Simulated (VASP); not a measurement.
A run of VASP 6.6.1:

File INCAR:

```
SYSTEM = ZnO
PREC     = Accurate       ! precision mode
ENCUT    = 520            ! plane-wave cutoff, eV
EDIFF    = 1E-6           ! SCF threshold, eV
ISMEAR   = 0              ! smearing method
SIGMA    = 0.02           ! smearing width, eV
LREAL    = .FALSE.        ! projectors in reciprocal space
LASPH    = .TRUE.         ! aspherical terms in the spheres
NELM     = 120            ! most SCF steps
ALGO     = Normal         ! electronic algorithm
ISIF     = 2              ! what is computed and relaxed
LWAVE    = .FALSE.        ! write WAVECAR
LCHARG   = .TRUE.         ! write CHGCAR
LDIPOL   = .TRUE.       
IDIPOL   = 3            
DIPOL    = 0.5 0.5 0.500
GGA      = PE             ! functional
IVDW     = 12             ! dispersion correction
LELF     = .TRUE.         ! ELF
LVHAR    = .TRUE.       
LVACPOTAV= .TRUE.       
NBANDS   = 16             ! bands
GGA_COMPAT= .FALSE.      
NELMDL   = -8
```

Contents of KPOINTS:

```
Automatic mesh
0
G
  9 9 1
  0 0 0
```

File POSCAR:

```
ZnO
1.0
    3.1910000000      0.0000000000      0.0000000000
   -1.5955000000      2.7634870635      0.0000000000
    0.0000000000      0.0000000000     28.0000000000
Zn O
1 1
Direct
    0.3333333333      0.6666666667      0.5127500000
    0.6666666667      0.3333333333      0.4872500000
```

Potentials or basis: VASP PAW PBE potentials, release 64 (Zn, O).

The run is started by

```console
$ cat potpaw_PBE.64/Zn/POTCAR potpaw_PBE.64/O/POTCAR > POTCAR
$ mpirun -np 1 vasp_std > vasp.out
```

Hardware: 1 thread of Intel Xeon 8481C, on a shared host.

Question: How long does it take, and how much memory?

Answer: Run time: 91 s on 1 thread of Intel Xeon 8481C, on a shared host, peak memory 0.36 GiB. Counts: scf iterations 27, k points 12.
